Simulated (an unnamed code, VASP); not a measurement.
## Co: VASP beside the unnamed code

```
CELL_PARAMETERS angstrom
2.47200 0.00000 0.00000
-1.23600 2.14081 0.00000
0.00000 0.00000 4.02114
ATOMIC_POSITIONS crystal
Co 0.66667 0.33333 0.75000
Co 0.33333 0.66667 0.25000
```

Alike in both runs: functional revPBE; k mesh 12 × 12 × 7; occupations fermi-dirac, width 0.05 eV; collinear spin.

|  | VASP | unnamed code |
| --- | --- | --- |
| version | VASP 6.6.1 | unnamed code |
| potentials or method | VASP PAW PBE potentials, release 64 (Co_sv) | unnamed-code PAW |
| plane-wave cutoff (eV) | 690 | 420 |
| valence electrons in the cell | 34 | 34 |
| task | single point | band structure |

```tsv
	VASP	unnamed code	unnamed code less VASP
gap on the k mesh at the Fermi level (eV)	none	none	-
pressure (GPa)	7.3	9.2	+1.89
traceless stress, the component that is largest in VASP (GPa)	-1.82	-1.85	-0.025
net moment per atom (μB)	1.62	1.62	0.000
size of the moment on the site where the two differ most (μB)	1.69	1.69	+0.003
```

VASP's potentials were made for PBE, not for revPBE. Site moments also hang on the region over which each program counts them. A gap of «none» marks a metal or a gap that the smearing closes. With one functional, cell and mesh, what is left measures potentials, basis and numerics.

Time and hardware:

- unnamed code: 7 s of wall time on 2 threads of an Intel Xeon at 2.7 GHz, started by `dft run input.yaml --threads 2 --pin off --max-ram 5632MiB --backend cpu --events-out ev --progress --plain --runs-dir out`.

Each time is that of a single run on a host shared with other jobs, which can slow it. A run may also have computed things that aren't shown. The unnamed code was a development build. These times show the scale of the cost.
